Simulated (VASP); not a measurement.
Write the native input for VASP 6.6.1 that does the following.

- Task: relaxation of cell and atoms
- Functional: PBE
- Potentials or basis: VASP PAW PBE potentials, release 64 (Al, Sb, Br)
- Cutoff: 600 eV
- k mesh: 6 × 6 × 4
- Occupations: gaussian, width 0.1 eV
- Spin: no spin polarisation
- Dipole correction: no
- Further INCAR settings: ALGO = Fast; EDIFF = 1e-06; IBRION = 2; EDIFFG = -0.04; NSW = 90; ISIF = 3

The structure of AlSb2Br2 lies in POSCAR:

```
AlSb2Br2
1.0
    4.7392140858      0.0000000000      0.0000000000
   -2.3696070430      4.1042797923      0.0000000000
    0.0000000000      0.0000000000      7.4347453761
Al Sb Br
1 2 2
Direct
    0.0000000000      0.0000000000      0.0000000000
    0.3333333333      0.6666666667      0.6444000000
    0.6666666667      0.3333333333      0.3556000000
    0.3333333333      0.6666666667      0.2599000000
    0.6666666667      0.3333333333      0.7401000000
```

One way to write it, as run:

INCAR

```
SYSTEM = AlSb2Br2
PREC = Accurate
ENCUT = 600
EDIFF = 1E-6
ISMEAR = 0
SIGMA = 0.1
LREAL = .FALSE.
LASPH = .TRUE.
NELM = 80
ALGO = Fast
ISIF = 3
LWAVE = .FALSE.
LCHARG = .FALSE.
GGA = PE
IBRION = 2
NSW = 90
EDIFFG = -0.04
```

KPOINTS

```
regular mesh
0
G
  6 6 4
  0 0 0
```

Potentials or basis: VASP PAW PBE potentials, release 64 (Al, Sb, Br).

Run with:

```sh
$ cat potpaw_PBE.64/Al/POTCAR potpaw_PBE.64/Sb/POTCAR potpaw_PBE.64/Br/POTCAR > POTCAR
$ mpirun -np 1 vasp_std > vasp.out
```

Results of the run:

| Quantity | Value |
| --- | --- |
| Relaxed volume | 35.24 Å³/atom |
| Relaxed cell | a = 4.090 Å, b = 4.090 Å, c = 12.164 Å, α = 90.00°, β = 90.00°, γ = 120.00° |
| Space group after relaxing (to 0.1 Å) | P-3m1 (No. 164) |
| Pressure after relaxing | 0.0 GPa |
| Largest force after relaxing | 0.031 eV/Å |
| Band gap on the k mesh | zero (an odd number of electrons rules out a gap without spin polarisation) |

Caveat: the volume moved by over 15 % at a fixed basis, so the end points are rough; spin-orbit coupling is left out, which moves the levels of the heavy elements; this functional lacks dispersion, which binds layers or chains, so the pressure and a relaxed spacing across them are unreliable; an odd number of electrons without spin polarisation forces a metal; a magnetic or distorted state may lie lower.

Wall time 61 min on 1 thread of Oxide Virtual Turin-like Processor, on a shared host, peak memory 0.35 GiB.
